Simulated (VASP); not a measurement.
# HgTe (F-43m) in VASP: elastic constants with PBEsol

Aim: the elastic constants of HgTe with PBEsol.

Program: VASP 6.6.1. These are calculated values, not measurements. Logs are shortened: lines on timing, memory, paths and dates and some standing lists are left out, and cuts for length are marked.

## Step 1: The cell of the first run

Symmetry: F-43m, No. 216, cubic system. Conventional cell: a = 6.418 Å, b = 6.418 Å, c = 6.418 Å, α = 90.00°, β = 90.00°, γ = 90.00°. Within 3.7 Å of Hg (site symmetry -43m) lie 4 Te at 2.78 Å. Te (site symmetry -43m) has 4 Hg at 2.78 Å within 3.7 Å.

## Step 2: Elastic constants, PBEsol

INCAR

```
SYSTEM = HgTe
ALGO     = Normal         ! electronic algorithm
EDIFF    = 1E-8           ! SCF threshold, eV
ENCUT    = 500            ! plane-wave cutoff, eV
GGA      = PS             ! functional
GGA_COMPAT= .FALSE.      
IBRION   = 6              ! ionic algorithm
ISIF     = 3              ! what is computed and relaxed
ISMEAR   = -1             ! smearing method
LASPH    = .TRUE.         ! aspherical terms in the spheres
LCHARG   = .FALSE.        ! write CHGCAR
LREAL    = .FALSE.        ! projectors in reciprocal space
LWAVE    = .FALSE.        ! write WAVECAR
NBANDS   = 16             ! bands
NELM     = 120            ! most SCF steps
NFREE    = 2            
NSW      = 1              ! ionic steps
POTIM    = 0.015          ! step
PREC     = Accurate       ! precision mode
SIGMA    = 0.08           ! smearing width, eV
```

KPOINTS

```
k-points
0
G
  14 14 14
  0 0 0
```

POSCAR

```
HgTe
1.0
    0.0000000000      3.2089793444      3.2089793444
    3.2089793444      0.0000000000      3.2089793444
    3.2089793444      3.2089793444      0.0000000000
Hg Te
1 1
Direct
    0.0000000000      0.0000000000      0.0000000000
    0.7500000000      0.7500000000      0.7500000000
```

Potentials or basis: VASP PAW PBE potentials, release 64 (Hg, Te).

The run is started by

```
$ cat potpaw_PBE.64/Hg/POTCAR potpaw_PBE.64/Te/POTCAR > POTCAR
$ mpirun -np 1 vasp_std > vasp.out
```

OUTCAR:

```text
SYSTEM = HgTe
   EDIFF = 1E-8
   ENCUT = 500
   GGA = PS
   IBRION = 6
   ISIF = 3
   ISMEAR = -1
   LASPH = .TRUE.
   LREAL = .FALSE.
   NELM = 120
   NFREE = 2
   NSW = 1
   POTIM = 0.015
   PREC = Accurate

 ion  position               nearest neighbor table
   1  0.000  0.000  0.000-   2 2.78   2 2.78   2 2.78   2 2.78
   2  0.750  0.750  0.750-   1 2.78   1 2.78   1 2.78   1 2.78

  LATTYP: Found a face centered cubic cell.
 ALAT       =     6.4179586888

  Lattice vectors:

 A1 = (   0.0000000000,   3.2089793444,   3.2089793444)
 A2 = (   3.2089793444,   0.0000000000,   3.2089793444)
 A3 = (   3.2089793444,   3.2089793444,   0.0000000000)

Analysis of symmetry for initial positions (statically):
=====================================================================
 Subroutine PRICEL returns:
 Original cell was already a primitive cell.

 Routine SETGRP: Setting up the symmetry group for a
 face centered cubic supercell.

 Subroutine GETGRP returns: Found 24 space group operations
 (whereof 24 operations were pure point group operations)
 out of a pool of 48 trial point group operations.

The static configuration has the point symmetry T_d .

Analysis of symmetry for dynamics (positions and initial velocities):
=====================================================================
 Subroutine PRICEL returns:
 Original cell was already a primitive cell.

 Routine SETGRP: Setting up the symmetry group for a
 face centered cubic supercell.

 Subroutine GETGRP returns: Found 24 space group operations
 (whereof 24 operations were pure point group operations)
 out of a pool of 48 trial point group operations.

The dynamic configuration has the point symmetry T_d .

 Subroutine INISYM returns: Found 24 space group operations
 (whereof 24 operations are pure point group operations),
 and found     1 'primitive' translations

----------------------------------------------------------------------------------------

                                     Primitive cell

  volume of cell :      66.0892

  direct lattice vectors                    reciprocal lattice vectors
     0.000000000  3.208979344  3.208979344    -0.155812782  0.155812782  0.155812782
     3.208979344  0.000000000  3.208979344     0.155812782 -0.155812782  0.155812782
     3.208979344  3.208979344  0.000000000     0.155812782  0.155812782 -0.155812782

  length of vectors
     4.538182110  4.538182110  4.538182110     0.269875655  0.269875655  0.269875655

  position of ions in fractional coordinates (direct lattice)
     0.000000000  0.000000000  0.000000000
     0.750000000  0.750000000  0.750000000

  ion indices of the primitive-cell ions
   primitive index   ion index
                 1           1
                 2           2

----------------------------------------------------------------------------------------

 KPOINTS: k-points

Automatic generation of k-mesh.
 Grid dimensions read from file:
 generate k-points for:   14   14   14
[... 104 lines left out ...]

 number of electron      17.9999999 magnetization

 Free energy of the ion-electron system (eV)
  ---------------------------------------------------
  ext. energy  EPLUGINS =         0.00000000
  ---------------------------------------------------
  free energy    TOTEN  =        -4.35780574 eV

  energy without entropy =       -4.35709006  energy(sigma->0) =       -4.35744790

------------------------ aborting loop because EDIFF is reached ----------------------------------------

  FORCE on cell =-STRESS in cart. coord.  units (eV):
  Direction    XX          YY          ZZ          XY          YZ          ZX
  --------------------------------------------------------------------------------------
  -------------------------------------------------------------------------------------
  Total        0.8810344      0.8810344      0.8810344     -0.0000000      0.0000000     -0.0000000
  in kB       21.3585953     21.3585953     21.3585953     -0.0000000      0.0000000     -0.0000000
  external PRESSURE =      21.3585953 kB  Pullay stress =       0.0000000 kB
[... 89 lines left out ...]
  FREE ENERGIE OF THE ION-ELECTRON SYSTEM (eV)
  ---------------------------------------------------
  free  energy   TOTEN  =        -4.3416662194 eV

  energy  without entropy=       -4.3410011323  energy(sigma->0) =       -4.34133368

[... ionic steps 4 to 14 ...]

--------------------------------------- Ionic step       15  -------------------------------------------

 number of electron      17.9999999 magnetization

------------------------ aborting loop because EDIFF is reached ----------------------------------------
[... 67 lines left out ...]
--------------------------------------- Ionic step       17  -------------------------------------------

 number of electron      17.9999999 magnetization

 Free energy of the ion-electron system (eV)
  ---------------------------------------------------
  ext. energy  EPLUGINS =         0.00000000
  ---------------------------------------------------
  free energy    TOTEN  =        -4.35732782 eV

  energy without entropy =       -4.35661281  energy(sigma->0) =       -4.35697031

 E-fermi :   3.3648     XC(G=0):  -9.0361

 val. band max:        3.1896863048   @ k =   0.0000   0.0000   0.0000
 cond. band min:       3.5425478261   @ k =   0.0714   0.0000   0.0000
 fundamental gap:      0.3528615212
 Fermi energy:         3.3648425547

 k-point     1 :       0.0000    0.0000    0.0000
  band No.  band energies     occupation
      1      -9.0003      2.00000
      2      -4.3067      2.00000
      3      -4.2930      2.00000
      4      -4.2789      2.00000
      5      -3.7304      2.00000
      6      -3.7301      2.00000
[... 433 lines left out ...]
      3      -4.1732      2.00000
      4      -4.1225      2.00000
      5      -3.7519      2.00000
      6      -3.7058      2.00000
[... 8 lines left out ...]
     15      12.1588      0.00000
     16      12.6205      0.00000

 [... further k-points ...]

------------------------ aborting loop because EDIFF is reached ----------------------------------------

  FORCE on cell =-STRESS in cart. coord.  units (eV):
  Direction    XX          YY          ZZ          XY          YZ          ZX
  --------------------------------------------------------------------------------------
  -------------------------------------------------------------------------------------
  Total        0.8814709      0.8833651      0.8833651      0.0000000     -0.0987976      0.0000000
  in kB       21.3691773     21.4150974     21.4150974      0.0000000     -2.3951146      0.0000000
  external PRESSURE =      21.3997907 kB  Pullay stress =       0.0000000 kB
[... 17 lines left out ...]
  FREE ENERGIE OF THE ION-ELECTRON SYSTEM (eV)
  ---------------------------------------------------
  free  energy   TOTEN  =        -4.3573278169 eV

  energy  without entropy=       -4.3566128108  energy(sigma->0) =       -4.35697031

 INTERNAL STRAIN TENSORS FROM STRAINED CELLS
 ============================================

 INTERNAL STRAIN TENSOR FOR ION    1 for displacements in x,y,z  (eV/Angst):
          X           Y           Z          XY          YZ          ZX
  --------------------------------------------------------------------------------
  x     0.00000    -0.00000     0.00000     0.00000    -6.61237     0.00000
  y    -0.00000    -0.00000     0.00000     0.00000     0.00000    -6.61241
  z    -0.00000    -0.00000     0.00000    -6.61253    -0.00000     0.00000

 INTERNAL STRAIN TENSORS FROM DISPLACED ATOMS
 ============================================

 INTERNAL STRAIN TENSOR FOR ION    1 for displacements in x,y,z  (eV/Angst):
          X           Y           Z          XY          YZ          ZX
  --------------------------------------------------------------------------------
  x     0.00000     0.00000     0.00000     0.00000    -6.58015     0.00000
  y     0.00000     0.00000     0.00000     0.00000     0.00000    -6.58015
  z     0.00000     0.00000     0.00000    -6.58015     0.00000     0.00000

 INTERNAL STRAIN TENSOR FOR ION    2 for displacements in x,y,z  (eV/Angst):
          X           Y           Z          XY          YZ          ZX
  --------------------------------------------------------------------------------
  x    -0.00000    -0.00000    -0.00000     0.00000     6.59003     0.00000
  y    -0.00000    -0.00000    -0.00000     0.00000     0.00000     6.59003
  z    -0.00000    -0.00000    -0.00000     6.59003     0.00000     0.00000

 Eigenvectors and eigenvalues of the dynamical matrix
 ----------------------------------------------------

   1 f  =    3.648528 THz    22.924377 2PiTHz  121.701793 cm-1    15.089092 meV
             X         Y         Z           dx          dy          dz
      0.000000  0.000000  0.000000     0.000000    0.623494    0.000000
      4.813469  4.813469  4.813469     0.000000   -0.781828    0.000000
[... 21 lines left out ...]
   6 f/i=    0.000202 THz     0.001269 2PiTHz    0.006735 cm-1     0.000835 meV
             X         Y         Z           dx          dy          dz
      0.000000  0.000000  0.000000     0.000000    0.000000    0.781828
      4.813469  4.813469  4.813469     0.000000    0.000000    0.623494

--------------------------------------------------------------------------------------------------------

 ELASTIC MODULI CONTR FROM IONIC RELAXATION (kBar)
 Direction    XX          YY          ZZ          XY          YZ          ZX
 --------------------------------------------------------------------------------
 XX          -0.0000     -0.0000     -0.0000      0.0000      0.0000      0.0000
 YY          -0.0000     -0.0000     -0.0000      0.0000      0.0000      0.0000
 ZZ          -0.0000     -0.0000     -0.0000      0.0000      0.0000      0.0000
 XY           0.0000      0.0000      0.0000   -247.4830      0.0000      0.0000
 YZ           0.0000      0.0000      0.0000      0.0000   -247.4830     -0.0000
 ZX           0.0000      0.0000      0.0000      0.0000     -0.0000   -247.4830
 --------------------------------------------------------------------------------

 TOTAL ELASTIC MODULI (kBar)
 Direction    XX          YY          ZZ          XY          YZ          ZX
 --------------------------------------------------------------------------------
 XX         601.4491    458.5446    458.5446      0.0000     -0.0000      0.0000
 YY         458.5446    601.4491    458.5446      0.0000      0.0000      0.0000
 ZZ         458.5446    458.5446    601.4491     -0.0000      0.0000      0.0000
 XY           0.0000      0.0000     -0.0000    201.7484      0.0000      0.0000
 YZ          -0.0000      0.0000      0.0000      0.0000    201.7484     -0.0000
 ZX           0.0000      0.0000      0.0000      0.0000     -0.0000    201.7484
 --------------------------------------------------------------------------------
```

It took 79 min on 1 thread of Intel Xeon Platinum 8488C (Sapphire Rapids), shared host; peak memory 1.2 GiB.

What came out:

| Property | Result |
| --- | --- |
| Elastic constants C11, C12, C44 | 62, 48, 20 GPa |
| Voigt bulk modulus | 53 GPa |
| Highest phonon frequency at Γ, LO-TO splitting left out | 122 cm⁻¹ |

Phonon frequencies in cm⁻¹ (negative: imaginary):
```
              q point        frequencies
(0.000, 0.000, 0.000)  0 0 0 122 122 122
```

Elastic tensor in Voigt notation (GPa, in the Cartesian axes of the cell as first typed):
```
62 48 48  0  0  0
48 62 48  0  0  0
48 48 62  0  0  0
 0  0  0 20  0  0
 0  0  0  0 20  0
 0  0  0  0  0 20
```

Clamped-ion elastic tensor (GPa):
```
62 48 48  0  0  0
48 62 48  0  0  0
48 48 62  0  0  0
 0  0  0 45  0  0
 0  0  0  0 45  0
 0  0  0  0  0 45
```

Note on the elastic constants: the cell is under a pressure of 2.1 GPa, the mean of the first three numbers on OUTCAR's first "in kB" line. By the convention of its IBRION = 6 tables, VASP leaves the pressure out of the nine constants of the upper-left block (C11, C12, …, C33). The slopes of stress against strain, which give the moduli and decide stability, include it. So 2.1 GPa was added to those nine, and the others, such as C44, are unchanged. That makes C11 62 GPa in place of 60, and the Voigt bulk modulus 53 GPa in place of 51. The table in the OUTCAR excerpt is as VASP printed it.

Caveat: the cell is under stress, which shifts elastic constants; the PAW data sets were made with another functional, which shifts forces and pressure a little; spin-orbit coupling is left out, which moves the levels of the heavy elements.
